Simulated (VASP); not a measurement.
Wanted: the native input for a VASP 6.6.1 run.

| Quantity | Value |
| --- | --- |
| Task | single point |
| Functional | PBE |
| Dispersion | D3(BJ) |
| Potentials or basis | VASP PAW PBE potentials, release 64 (Hf_pv, O, H) |
| Cutoff | 520 eV |
| k mesh | 9 × 9 × 1 |
| Occupations | gaussian, width 0.05 eV |
| Spin | collinear spin |
| Starting moments | [0.0, 0.0, 0.0, 1.0] μB |
| Dipole correction | yes |
| Further INCAR settings | ALGO = Normal; EDIFF = 1e-06; NBANDS = 24; NELMDL = -8 |

The structure of HfHO2 lies in POSCAR:

```
HfHO2
1.0
    3.2429183338      0.0000000000      0.0000000000
   -1.6214591669      2.8084496594      0.0000000000
    0.0000000000      0.0000000000     18.9470812416
Hf O H
1 2 1
Direct
    0.0000000000      0.0000000000      0.2624964002
    0.3333333333      0.6666666667      0.3138784896
    0.6666666667      0.3333333333      0.2111143109
    0.8888888889      0.1111111111      0.3592680664
```

One way to write it, as run:

INCAR

```
SYSTEM = HfHO2
PREC = Accurate
ENCUT = 520
EDIFF = 1E-6
ISMEAR = 0
SIGMA = 0.05
LREAL = .FALSE.
LASPH = .TRUE.
NELM = 200
ALGO = Normal
ISIF = 2
LWAVE = .FALSE.
LCHARG = .FALSE.
ISPIN = 2
MAGMOM = 0 0 0 1
LORBIT = 11
LMAXMIX = 4
LDIPOL = .TRUE.
IDIPOL = 3
DIPOL = 0.5 0.5 0.287
GGA = PE
IVDW = 12
NBANDS = 24
GGA_COMPAT = .FALSE.
NELMDL = -8
```

KPOINTS

```
Automatic mesh
0
G
  9 9 1
  0 0 0
```

Potentials or basis: VASP PAW PBE potentials, release 64 (Hf_pv, O, H).

The run is started by

```bash
$ cat potpaw_PBE.64/Hf_pv/POTCAR potpaw_PBE.64/O/POTCAR potpaw_PBE.64/H/POTCAR > POTCAR
$ mpirun -np 1 vasp_std > vasp.out
```

Results of the run:

```yaml
Largest_force: 0.994 eV/Å
Band_gap_on_the_k_mesh: 0.98 eV (least direct gap 1.66 eV)
Net_moment: 1.00 μB per cell
Site_moments: Hf +0.14; O +0.23, +0.03; H +0.28 μB
Valence_electrons_inside_the_program's_atomic_spheres: Hf 8.56; O 5.05, 5.06; H 0.45
Dispersion_energy_per_atom: -0.099 eV
```

Caveat: spin-orbit coupling is left out, which moves the levels of the heavy elements.

Wall time 5.4 min on 1 thread of Oxide Virtual Turin-like Processor, on a shared host, peak memory 0.43 GiB.
